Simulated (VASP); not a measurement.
Input of a VASP 6.6.1 run:

The input INCAR:

```
SYSTEM = Ag
PREC     = Accurate       ! precision mode
ENCUT    = 400            ! plane-wave cutoff, eV
EDIFF    = 1E-6           ! SCF threshold, eV
ISMEAR   = 0              ! smearing method
SIGMA    = 0.005          ! smearing width, eV
LREAL    = .False.        ! projectors in reciprocal space
LASPH    = .True.         ! aspherical terms in the spheres
NELM     = 200            ! most SCF steps
ALGO     = Normal         ! electronic algorithm
ISIF     = 2              ! what is computed and relaxed
LWAVE    = .False.        ! write WAVECAR
LCHARG   = .False.        ! write CHGCAR
ISPIN    = 2              ! spin polarisation
MAGMOM   = 0.5            ! initial moments
LORBIT   = 11             ! projections on sites
LMAXMIX  = 4              ! l up to which the mixer works
GGA      = CA             ! functional
NBANDS   = 16             ! bands
GGA_COMPAT= .False.      
NELMDL   = -8
```

Contents of KPOINTS:

```
Automatic mesh
0
Gamma
  1 1 1
  0 0 0
```

Contents of POSCAR:

```
Ag
1.0
   10.5000000000      0.0000000000      0.0000000000
    0.0000000000     11.0000000000      0.0000000000
    0.0000000000      0.0000000000     11.5000000000
Ag
1
Direct
    0.5000000000      0.5045454500      0.5000000000
```

Potentials or basis: VASP PAW LDA potentials, release 64 (Ag).

Run with:

```sh
$ cat potpaw_LDA.64/Ag/POTCAR > POTCAR
$ mpirun -np 1 vasp_gam > vasp.out
```

Q: Predict the gap between the frontier levels.

A: 0.61 eV.

Q: Predict the site moments.

A: Ag +0.36 μB.

Time and hardware: the LDA single point behind this took 52 s of wall time on one MPI rank of Intel Xeon 8481C. The host was shared, so the time is rough.
